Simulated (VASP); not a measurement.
Set up this calculation in VASP 6.6.1, as the native input.

```
Task                   : single point
Functional             : PBE
Dispersion             : D3(BJ)
Potentials or basis    : VASP PAW PBE potentials, release 64 (Mg, Se)
Cutoff                 : 520 eV
k mesh                 : 6 × 6 × 1
Occupations            : gaussian, width 0.02 eV
Spin                   : no spin polarisation
Dipole correction      : yes
Further INCAR settings : ALGO = Normal; EDIFF = 1e-06; NBANDS = 11; NELMDL = -8
```

The structure of MgSe lies in POSCAR:

```
MgSe
1.0
    4.6350000000      0.0000000000      0.0000000000
   -2.3175000000      4.0140277466      0.0000000000
    0.0000000000      0.0000000000     28.0000000000
Mg Se
1 1
Direct
    0.3333333333      0.6666666667      0.5051071429
    0.6666666667      0.3333333333      0.4948928571
```

These files were run (other wordings do the same):

INCAR

```
PREC = Accurate
ENCUT = 520
EDIFF = 1E-6
ISMEAR = 0
SIGMA = 0.02
LREAL = False
LASPH = True
NELM = 120
ALGO = Normal
ISIF = 2
LWAVE = False
LCHARG = False
LDIPOL = True
IDIPOL = 3
DIPOL = 0.5 0.5 0.500
GGA = PE
IVDW = 12
NBANDS = 11
GGA_COMPAT = False
NELMDL = -8
```

KPOINTS

```
regular mesh
0
Gamma
  6 6 1
```

Potentials or basis: VASP PAW PBE potentials, release 64 (Mg, Se).

Run with:

```bash
$ cat potpaw_PBE.64/Mg/POTCAR potpaw_PBE.64/Se/POTCAR > POTCAR
$ mpirun -np 1 vasp_std > vasp.out
```

Results of the run:

- Largest force: 0.351 eV/Å
- Band gap on the k mesh: 1.82 eV (least direct gap 2.38 eV)
- Dispersion energy per atom: -0.098 eV

Run time: 110 s on 1 thread of Intel Xeon 8481C (shared host), peak memory 0.55 GiB.
